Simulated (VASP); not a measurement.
A run of VASP 6.6.1 is set up as follows.

INCAR

```
PREC     = Accurate       # precision mode
ENCUT    = 520            # plane-wave cutoff, eV
EDIFF    = 1E-6           # SCF threshold, eV
ISMEAR   = -1             # smearing method
SIGMA    = 0.1            # smearing width, eV
LREAL    = F              # projectors in reciprocal space
LASPH    = T              # aspherical terms in the spheres
NELM     = 60             # most SCF steps
ALGO     = Normal         # electronic algorithm
ISIF     = 2              # what is computed and relaxed
LWAVE    = F              # write WAVECAR
LCHARG   = T              # write CHGCAR
GGA      = CA             # functional
LELF     = T              # ELF
LVHAR    = T            
NBANDS   = 28             # bands
```

The input KPOINTS:

```
regular mesh
0
Gamma
  4 4 4
```

The input POSCAR:

```
CsBa3
1.0
    6.6043710000      0.0000000000      0.0000000000
    0.0000000000      6.6043710000      0.0000000000
    0.0000000000      0.0000000000      6.6043710000
Cs Ba
1 3
Direct
    0.0000000000      0.0000000000      0.0000000000
    0.0000000000      0.5000000000      0.5000000000
    0.5000000000      0.0000000000      0.5000000000
    0.5000000000      0.5000000000      0.0000000000
```

Potentials or basis: VASP PAW LDA potentials, release 64 (Cs_sv, Ba_sv).

Launch:

```sh
$ cat potpaw_LDA.64/Cs_sv/POTCAR potpaw_LDA.64/Ba_sv/POTCAR > POTCAR
$ mpirun -np 1 vasp_std > vasp.out
```

Question: Estimate the pressure.

Answer: -1.0 GPa.

Question: What does it give for the band gap on the k mesh?

Answer: Zero (an odd number of electrons rules out a gap without spin polarisation).

Caveat: spin-orbit coupling is left out, which moves the levels of the heavy elements.

Timing: the LDA single point behind this (4 atoms in its input) needed 72 s on one MPI rank of Intel Xeon Platinum 8375C (Ice Lake). The host was shared with other jobs, which can slow a run.
